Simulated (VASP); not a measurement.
Here is a VASP 6.6.1 calculation.

The input INCAR:

```
SYSTEM = MgCdO
PREC = Accurate
ENCUT = 600
EDIFF = 1E-6
ISMEAR = 0
SIGMA = 0.1
LREAL = .FALSE.
LASPH = .TRUE.
NELM = 120
ALGO = Normal
ISIF = 2
LWAVE = .FALSE.
LCHARG = .FALSE.
GGA = PE
NBANDS = 25
GGA_COMPAT = .FALSE.
```

The input KPOINTS:

```
Automatic mesh
0
G
  6 6 4
  0 0 0
```

The input POSCAR:

```
MgCdO
1.0
    3.1690169865      0.0000000000      0.0000000000
    0.0000000000      3.4077686340      0.0000000000
    0.0000000000      0.0000000000      4.8459043995
Mg Cd O
1 1 1
Direct
    0.0000000000      0.5000000000      0.4069238509
    0.5000000000      0.0000000000      0.9597992977
    0.5000000000      0.5000000000      0.6332768514
```

Potentials or basis: VASP PAW PBE potentials, release 64 (Mg_sv, Cd_sv_GW, O).

Run with:

```bash
$ cat potpaw_PBE.64/Mg_sv/POTCAR potpaw_PBE.64/Cd_sv_GW/POTCAR potpaw_PBE.64/O/POTCAR > POTCAR
$ mpirun -np 1 vasp_std > vasp.out
```

Estimate the band gap on the k mesh.

zero (band 18 reaches 4.95 eV, above the bottom of band 19 at 3.10 eV).

Estimate the pressure.

-0.3 GPa.

Predict the largest force.

0.044 eV/Å.

Stress tensor (GPa, compression positive):
```
-0.04  0.00  0.00
 0.00 -0.78  0.00
 0.00  0.00 -0.19
```

Caveat: the cutoff is under 1.25 times the usual one of these potentials, so pressure, stress and relaxed cells hold a basis-set (Pulay) error.

Run time: the PBE single point behind this (3 atoms in its input) took 44 s of wall time on one MPI rank of AMD EPYC 9R45 (Zen 5). The host was shared with other jobs.
